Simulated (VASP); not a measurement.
Input of a VASP 6.6.1 run:

The input INCAR:

```
SYSTEM = BaMg2B2
ALGO = Fast
EDIFF = 1E-6
ENCUT = 520
GGA = PE
ISIF = 2
ISMEAR = 0
LASPH = .True.
LCHARG = .False.
LREAL = .False.
LWAVE = .False.
NBANDS = 31
NELM = 100
PREC = Accurate
SIGMA = 0.2
```

File KPOINTS:

```
k-points
0
Gamma
  6 4 4
  0 0 0
```

The input POSCAR:

```
BaMg2B2
1.0
   -3.1410955855     -3.1352775793      0.0023509457
   -0.0027165230      3.1348133599      4.6550383327
   -3.1310467576      6.2642745538     -4.6498983045
Ba Mg B
2 4 4
Direct
    0.5000023425      0.4999773992      0.5000176350
    1.0000346130      0.0000508994      0.0000109234
    0.6251414755      0.3749631465      0.8751268482
    0.1250516354      0.8749110770      0.3750501956
    0.8749116113      0.1250741523      0.6248615831
    0.3748794386      0.6250157064      0.1249517968
    0.2953475328      0.8833966734      0.7056922383
    0.7954794010      0.3833984103      0.2058274015
    0.2046154460      0.6166866250      0.7942704810
    0.7045365040      0.1165259103      0.2941908970
```

Potentials or basis: VASP PAW PBE potentials, release 64 (Ba_sv, Mg, B).

The run is started by

```bash
$ cat potpaw_PBE.64/Ba_sv/POTCAR potpaw_PBE.64/Mg/POTCAR potpaw_PBE.64/B/POTCAR > POTCAR
$ mpirun -np 1 vasp_std > vasp.out
```

Task: Estimate the band gap on the k mesh.

Result: Zero (bands 20 and 21 overlap by 1.39 eV).

Task: What does it give for the largest force?

Result: 0.040 eV/Å.

Task: What does it give for the pressure?

Result: 0.4 GPa.

Forces in eV/Å, atoms in the order of the input:
```
Ba   0.000  0.000  0.000
Ba   0.002 -0.001  0.000
Mg   0.007  0.002  0.002
Mg   0.005  0.003 -0.001
Mg  -0.007 -0.001 -0.002
Mg  -0.007 -0.002  0.002
B   -0.001  0.007  0.035
B    0.002  0.006  0.040
B    0.000 -0.007 -0.036
B   -0.002 -0.005 -0.039
```

Caveat: spin-orbit coupling is left out, which moves the levels of the heavy elements.

Time and hardware: the PBE single point behind this (10 atoms in its input) took 5 min of wall time on one MPI rank of Intel Xeon 6975P-C (Granite Rapids). The host was shared with other jobs, which can slow a run.
